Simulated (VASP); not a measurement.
# La16CO24 (a cell with a defect) in VASP: single point with PBE

Aim: the single point of La16CO24 (a cell with a defect) with PBE.

Everything below comes from runs of VASP 6.6.1. Logs are shortened: lines on timing, memory, paths and dates and some standing lists are left out, and cuts for length are marked.

## 1. The cell of the first run

The cell holds a defect, 41 atoms: a = 7.881 Å, b = 7.881 Å, c = 12.376 Å, α = 90.00°, β = 90.00°, γ = 120.00°.

## 2. Single point, PBE

INCAR reads:

```
SYSTEM = La16CO24
ALGO = Normal ; EDIFF = 1E-7
ENCUT = 520 ; GGA = PE
ISIF = 2 ; ISMEAR = -1
LASPH = .True. ; LCHARG = .False.
LREAL = Auto ; LWAVE = .False.
NBANDS = 188 ; NELM = 80
PREC = Accurate ; SIGMA = 0.01
```

KPOINTS reads:

```
Automatic mesh
0
Gamma
  1 1 1
  0.25 0.25 0.25
```

POSCAR reads:

```
La16CO24
1.0
    7.8811453700     -0.0000000600      0.0000000000
   -3.9405726400      6.8252721300      0.0000000000
    0.0000000000      0.0000000000     12.3757188400
La O C
16 24 1
Direct
    0.3416916220      0.1528182321      0.3980240715
    0.1486004479      0.3464587146      0.1019643397
    0.3317574654      0.1656426291      0.8750772493
    0.1608184687      0.3360104866      0.6250621156
    0.3348852474      0.6620251814      0.3706875584
    0.1554204829      0.8487874035      0.1274091647
    0.3297806692      0.6723409605      0.8741925330
    0.1603467188      0.8290385939      0.6229274517
    0.8444571106      0.1602980848      0.3727066734
    0.6575873553      0.3393561451      0.1293274371
    0.8245398796      0.1648571702      0.8772174886
    0.6676093901      0.3341312986      0.6259057837
    0.8155545237      0.6518420019      0.3749951869
    0.6475310711      0.8203958659      0.1250669169
    0.8302355185      0.6668723185      0.8776791991
    0.6621388955      0.8344588950      0.6224141886
    0.3144075321      0.1807337488      0.1958844598
    0.1760559714      0.3188919019      0.3043202620
   -0.0020317982     -0.0047266980     -0.0030399042
    0.3333550682      0.1634850595      0.6699048441
    0.1589415574      0.3379563431      0.8303600084
   -0.0087039452      0.0026318364      0.5031302893
    0.3166864128      0.6837888556      0.1676364845
    0.1560560038      0.8268427840      0.3328941982
   -0.0182760306      0.5081954145      0.0002878217
    0.3309912681      0.6664252990      0.6807889795
    0.1605171776      0.8350363035      0.8185899446
    0.0149992959      0.4847251418      0.5009963526
    0.8225405276      0.1606782892      0.1672230944
    0.6791416831      0.3210666182      0.3322938290
    0.4809011529      0.0199036795     -0.0010049517
    0.8303122309      0.1647941691      0.6815855393
    0.6620826994      0.3355961486      0.8193026305
    0.5032565376     -0.0135112517      0.5000785070
    0.8306558507      0.6668613299      0.1806019536
    0.6623425437      0.8354021541      0.3195533974
    0.5001370718      0.5008754178     -0.0026901872
    0.8314265900      0.6638539773      0.6740779350
    0.6593004370      0.8359111448      0.8260096348
    0.4966655385      0.5050688037      0.5027922079
    0.3618617104      0.3665245831      0.2500523840
```

Potentials or basis: VASP PAW PBE potentials, release 64 (La, O, C).

Launch:

```bash
$ cat potpaw_PBE.64/La/POTCAR potpaw_PBE.64/O/POTCAR potpaw_PBE.64/C/POTCAR > POTCAR
$ mpirun -np 1 vasp_std > vasp.out
```

OUTCAR:

```text
SYSTEM = La16CO24
   EDIFF = 1E-7
   ENCUT = 520
   GGA = PE
   ISIF = 2
   ISMEAR = -1
   LASPH = .True.
   LREAL = Auto
   NELM = 80
   PREC = Accurate

 ion  position               nearest neighbor table
   1  0.342  0.153  0.398-  24 2.37  41 2.44  30 2.44  17 2.53  18 2.54  34 2.57  22 2.73  40 2.74
                             8 3.56  12 3.59
   2  0.149  0.346  0.102-  29 2.37  41 2.44  23 2.44  18 2.53  17 2.54  25 2.57  37 2.73  19 2.73
                            11 3.56   7 3.59
   3  0.332  0.166  0.875-  33 2.36  27 2.36  21 2.42  31 2.53  20 2.54  19 2.73  37 2.74
   4  0.161  0.336  0.625-  26 2.36  32 2.36  20 2.42  28 2.53  21 2.54  22 2.73  40 2.75
   5  0.335  0.662  0.371-  36 2.32  24 2.39  18 2.48  23 2.53  28 2.72  40 2.72  34 2.73  41 2.86

   6  0.155  0.849  0.127-  23 2.28  35 2.32  17 2.42  24 2.55  19 2.63  31 2.73  25 2.81
   7  0.330  0.672  0.874-  39 2.33  21 2.35  27 2.37  26 2.39  37 2.79   2 3.59
   8  0.160  0.829  0.623-  38 2.33  20 2.36  26 2.38  27 2.42  22 2.77  34 2.79  28 2.80   1 3.56
[... 19 lines left out ...]
  25  0.982  0.508  0.000-   2 2.57  15 2.60  10 2.73  11 2.80   6 2.81
  26  0.331  0.666  0.681-   4 2.36  16 2.37   8 2.38   7 2.39
  27  0.161  0.835  0.819-   3 2.36   7 2.37  15 2.37   8 2.42
  28  0.015  0.485  0.501-   4 2.53   5 2.72   9 2.73   8 2.80
  29  0.823  0.161  0.167-   2 2.37  14 2.38  10 2.39   9 2.55
  30  0.679  0.321  0.332-   9 2.28  13 2.33   1 2.44  10 2.53
  31  0.481  0.020  0.999-   3 2.53  10 2.72   6 2.73  11 2.80
  32  0.830  0.165  0.682-   4 2.36  12 2.37  16 2.37  11 2.42
  33  0.662  0.336  0.819-   3 2.36  15 2.37  11 2.38  12 2.39
  34  0.503  0.986  0.500-   1 2.57  16 2.61   5 2.73   8 2.79   9 2.81
  35  0.831  0.667  0.181-   6 2.32  10 2.32  14 2.40  13 2.41
  36  0.662  0.835  0.320-   9 2.32   5 2.32  13 2.40  14 2.41
  37  0.500  0.501  0.997-  14 2.70  15 2.70  10 2.72   2 2.73   3 2.74   7 2.79
  38  0.831  0.664  0.674-  12 2.33   8 2.33  16 2.41  15 2.52
  39  0.659  0.836  0.826-   7 2.33  11 2.33  15 2.41  16 2.52
  40  0.497  0.505  0.503-  16 2.69  13 2.69   5 2.72   1 2.74   4 2.75  12 2.79
  41  0.362  0.367  0.250-  17 1.48  18 1.48   2 2.44   1 2.44   5 2.86  10 2.87

  LATTYP: Found a hexagonal cell.
 ALAT       =     7.8811453700
 C/A-ratio  =     1.5702944507

  Lattice vectors:

 A1 = (   7.8811453700,  -0.0000000600,   0.0000000000)
 A2 = (  -3.9405726400,   6.8252721300,   0.0000000000)
 A3 = (   0.0000000000,   0.0000000000,  12.3757188400)

Analysis of symmetry for initial positions (statically):
=====================================================================
 Subroutine PRICEL returns:
 Original cell was already a primitive cell.

 Routine SETGRP: Setting up the symmetry group for a
 hexagonal supercell.

 Subroutine GETGRP returns: Found  1 space group operations
 (whereof  1 operations were pure point group operations)
 out of a pool of 24 trial point group operations.

The static configuration has the point symmetry C_1 .

Analysis of symmetry for dynamics (positions and initial velocities):
=====================================================================
 Subroutine PRICEL returns:
 Original cell was already a primitive cell.

 Routine SETGRP: Setting up the symmetry group for a
 hexagonal supercell.

 Subroutine GETGRP returns: Found  1 space group operations
 (whereof  1 operations were pure point group operations)
 out of a pool of 24 trial point group operations.

The dynamic configuration has the point symmetry C_1 .

 Subroutine INISYM returns: Found  1 space group operations
 (whereof  1 operations are pure point group operations),
 and found     1 'primitive' translations

----------------------------------------------------------------------------------------

                                     Primitive cell

  volume of cell :     665.7018

  direct lattice vectors                    reciprocal lattice vectors
     7.881145370 -0.000000060  0.000000000     0.126885111  0.073257152  0.000000000
    -3.940572640  6.825272130  0.000000000     0.000000001  0.146514305  0.000000000
     0.000000000  0.000000000 12.375718840     0.000000000  0.000000000  0.080803387

  length of vectors
     7.881145370  7.881145372 12.375718840     0.146514305  0.146514305  0.080803387

  position of ions in fractional coordinates (direct lattice)
     0.341691622  0.152818232  0.398024071
     0.148600448  0.346458715  0.101964340
     0.331757465  0.165642629  0.875077249
     0.160818469  0.336010487  0.625062116
     0.334885247  0.662025181  0.370687558
     0.155420483  0.848787403  0.127409165
[... 33 lines left out ...]
     0.496665538  0.505068804  0.502792208
     0.361861710  0.366524583  0.250052384

  ion indices of the primitive-cell ions
   primitive index   ion index
                 1           1
                 2           2
                 3           3
                 4           4
                 5           5
                 6           6
[... 33 lines left out ...]
                40          40
                41          41

----------------------------------------------------------------------------------------

 KPOINTS: Automatic mesh

Automatic generation of k-mesh.
 Grid dimensions read from file:
 generate k-points for:    1    1    1

 Generating k-lattice:

  Cartesian coordinates                     Fractional coordinates (reciprocal lattice)
     0.126885111  0.073257152  0.000000000     1.000000000  0.000000000  0.000000000
     0.000000001  0.146514305  0.000000000     0.000000000  1.000000000  0.000000000
     0.000000000  0.000000000  0.080803387     0.000000000  0.000000000  1.000000000

  Length of vectors
     0.146514305  0.146514305  0.080803387

  Shift w.r.t. Gamma in fractional coordinates (k-lattice)
     0.250000000  0.250000000  0.250000000

 Subroutine IBZKPT returns following result:
 ===========================================

 Found      6 irreducible k-points:

 Following reciprocal coordinates:
            Coordinates               Weight
  0.250000  0.250000  0.250000      2.000000
 -0.250000  0.500000  0.250000      2.000000
  0.500000  0.250000  0.250000      2.000000
 -0.250000 -0.250000  0.250000      2.000000
  0.250000  0.500000  0.250000      2.000000
  0.500000 -0.250000  0.250000      2.000000
   k-points           NKPTS =      6   k-points in BZ     NKDIM =      6   number of bands    NBANDS=    188
   number of dos      NEDOS =    301   number of ions     NIONS =     41
   total plane-waves  NPLWV = 345600
   dimension x,y,z NGX =    60 NGY =   60 NGZ =   96
   dimension x,y,z NGXF=   120 NGYF=  120 NGZF=  192
   ions per type =              16  24   1
   NGX,Y,Z   is equivalent  to a cutoff of  12.66, 12.66, 12.90 a.u.
   NGXF,Y,Z  is equivalent  to a cutoff of  25.31, 25.31, 25.79 a.u.
 SYSTEM =  La16CO24
   PREC   = accura    normal or accurate (medium, high low for compatibility)
   ISTART =      0    job   : 0-new  1-cont  2-samecut
   ICHARG =      2    charge: 1-file 2-atom 10-const
   ISPIN  =      1    spin polarized calculation?
   LNONCOLLINEAR =      F non collinear calculations
   LSORBIT =      F    spin-orbit coupling
   LASPH  =      T    aspherical Exc in radial PAW
   ENCUT  =  520.0 eV  38.22 Ry    6.18 a.u.  14.65 14.65 23.01*2*pi/ulx,y,z
   NELM   =     80;   NELMIN=  2; NELMDL= -5     # of ELM steps
   EDIFF  = 0.1E-06   stopping-criterion for ELM
   LREAL  =      T    real-space projection
   EDIFFG = 0.1E-05   stopping-criterion for IOM
   NSW    =      0    number of steps for IOM
   IBRION =     -1    ionic relax: 0-MD 1-quasi-New 2-CG
   NFREE  =      0    steps in history (QN), initial steepest desc. (CG)
   ISIF   =      2    stress and relaxation
   ISYM   =      2    0-nonsym 1-usesym 2-fastsym
   POTIM  = 0.5000    time-step for ionic-motion
   TEBEG  =    0.0;   TEEND  =   0.0 temperature during run
   PSTRESS=    0.0 pullay stress
   NELECT =     324.0000    total number of electrons
   NUPDOWN=      -1.0000    fix difference up-down
   EMIN   =  10.00;   EMAX   =-10.00  energy-range for DOS
   EFERMI =   0.00;   METHOD = LEGACY
   ISMEAR =    -1;   SIGMA  =   0.01  broadening in eV -4-tet -1-fermi 0-gaus
   EFERMI_NEDOS =   21; number of points for ismear=-14 and -15
   IALGO  =     38    algorithm
   IMIX   =      4    mixing-type and parameters
     AMIX     =   0.40;   BMIX     =  1.00
     AMIX_MAG =   1.60;   BMIX_MAG =  1.00
  volume/ion in A,a.u.               =      16.24       109.57
  Fermi-wavevector in a.u.,A,eV,Ry     =   1.287745  2.433485 22.562372  1.658288
  Thomas-Fermi vector in A             =   2.419741
   LORBIT       =      0    0 simple, 1 ext, 2 COOP (PROOUT), +10 PAW based schemes
   GGA     = PE    functional components
   LHFCALC =     F    Hartree Fock is set to
   AEXX    =    0.0000 exact exchange contribution
   IVDW    =     0    specifies the selected vdW correction
   LEPSILON=     F    determine dielectric tensor
   LRPA    =     F    only Hartree local field effects (RPA)
 non-spin polarized calculation
  energy-cutoff  :      520.00
  volume of cell :      665.70
 maximum number of plane-waves:     17910
 NGX is ok and might be reduce to    60

 number of electron     323.9999982 magnetization

 Free energy of the ion-electron system (eV)
  ---------------------------------------------------
  ext. energy  EPLUGINS =         0.00000000
  ---------------------------------------------------
  free energy    TOTEN  =      -339.11117642 eV

  energy without entropy =     -339.11117642  energy(sigma->0) =     -339.11117642

 E-fermi :   8.3750     XC(G=0): -10.4698

 val. band max:        8.1056472595   @ k =   0.2500   0.5000   0.2500
 cond. band min:       9.8540243371   @ k =  -0.2500   0.5000   0.2500
 fundamental gap:      1.7483770776
 Fermi energy:         8.3749640019

 k-point     1 :       0.2500    0.2500    0.2500
  band No.  band energies     occupation
      1     -23.9270      2.00000
      2     -23.8940      2.00000
      3     -23.8574      2.00000
      4     -23.8351      2.00000
      5     -23.8050      2.00000
      6     -23.7883      2.00000
[... 1051 lines left out ...]
    173      10.5608      0.00000
    174      10.5702      0.00000
 [bands above 174 left out]

------------------------ aborting loop because EDIFF is reached ----------------------------------------

  FORCE on cell =-STRESS in cart. coord.  units (eV):
  Direction    XX          YY          ZZ          XY          YZ          ZX
  --------------------------------------------------------------------------------------
  -------------------------------------------------------------------------------------
  Total        0.7054788      2.0541880      2.9855028      1.2295436     -1.9630759      3.3504334
  in kB        1.6979105      4.9439153      7.1853566      2.9592031     -4.7246315      8.0636530
  external PRESSURE =       4.6090608 kB  Pullay stress =       0.0000000 kB

 VOLUME and BASIS-vectors are now :
 -----------------------------------------------------------------------------
  energy-cutoff  :      520.00
  volume of cell :      665.70
      direct lattice vectors                 reciprocal lattice vectors
     7.881145370 -0.000000060  0.000000000     0.126885111  0.073257152  0.000000000
    -3.940572640  6.825272130  0.000000000     0.000000001  0.146514305  0.000000000
     0.000000000  0.000000000 12.375718840     0.000000000  0.000000000  0.080803387

 POSITION                                       TOTAL-FORCE (eV/Angst)
 -----------------------------------------------------------------------------------
      2.09073      1.04303      4.92583        -0.088264      0.071042      0.021672
     -0.19410      2.36468      1.26188         0.098294     -0.042224     -0.013156
      1.96190      1.13056     10.82971        -0.134800      0.074990     -0.002745
     -0.05664      2.29336      7.73559         0.136783     -0.076436      0.002118
      0.03052      4.51850      4.58753        -0.093633      0.052061      0.017939
     -2.11982      5.79321      1.57678         0.069298      0.005250     -0.001112
[... 33 lines left out ...]
      1.92403      3.44723      6.22241         0.016144     -0.005047     -0.011496
      1.40757      2.50163      3.09458         0.096942      0.156873      0.003703
 -----------------------------------------------------------------------------------
    total drift:                                0.017369      0.004574     -0.004093

  FREE ENERGIE OF THE ION-ELECTRON SYSTEM (eV)
  ---------------------------------------------------
  free  energy   TOTEN  =      -339.1111764245 eV

  energy  without entropy=     -339.1111764245  energy(sigma->0) =     -339.11117642
```

Wall time 63 min (1 thread of Intel Xeon Platinum 8259CL at 2.50GHz (Skylake/Cascade Lake), shared host); peak memory 1 GiB.

Results:

| Quantity | Value |
| --- | --- |
| Free energy | -339.1112 eV |
| Pressure | 0.5 GPa |
| Largest force | 0.197 eV/Å |
| Band gap on the k mesh | 1.75 eV |

Forces on the atoms (eV/Å):
```
La  -0.088  0.071  0.022
La   0.098 -0.042 -0.013
La  -0.135  0.075 -0.003
La   0.137 -0.076  0.002
La  -0.094  0.052  0.018
La   0.069  0.005 -0.001
La  -0.124  0.066 -0.024
La   0.123 -0.059  0.008
La  -0.031  0.054  0.003
La   0.092 -0.054 -0.016
La  -0.123  0.071 -0.012
La   0.125 -0.073  0.025
La  -0.104  0.072 -0.031
La   0.110 -0.056  0.035
La  -0.115  0.058  0.003
La   0.109 -0.061 -0.004
O    0.059 -0.134 -0.132
O   -0.141 -0.011  0.112
O   -0.013  0.007 -0.004
O   -0.125  0.075  0.005
O    0.123 -0.070 -0.003
O   -0.001 -0.012  0.004
O   -0.120  0.071  0.038
O    0.116 -0.102 -0.044
O    0.004 -0.011 -0.001
O   -0.121  0.066 -0.005
O    0.122 -0.070  0.012
O   -0.014 -0.001  0.024
O   -0.142  0.050  0.037
O    0.117 -0.067 -0.030
O    0.002 -0.012 -0.019
O   -0.117  0.074 -0.015
O    0.120 -0.071  0.009
O   -0.002 -0.003 -0.004
O   -0.077  0.020 -0.022
O    0.057 -0.061  0.024
O   -0.008  0.015  0.009
O   -0.118  0.064  0.003
O    0.116 -0.073 -0.003
O    0.016 -0.005 -0.011
C    0.097  0.157  0.004
```

Levels at points of the mesh, in eV from the valence-band top:
| k point | band 160 | band 161 | band 162 | band 163 | band 164 | band 165 |
| --- | --- | --- | --- | --- | --- | --- |
| (0.25, 0.25, 0.25) | -2.31 | -1.80 | 0.00 | 1.76 | 1.86 | 1.98 |

Caveat: spin-orbit coupling is left out, which moves the levels of the heavy elements.
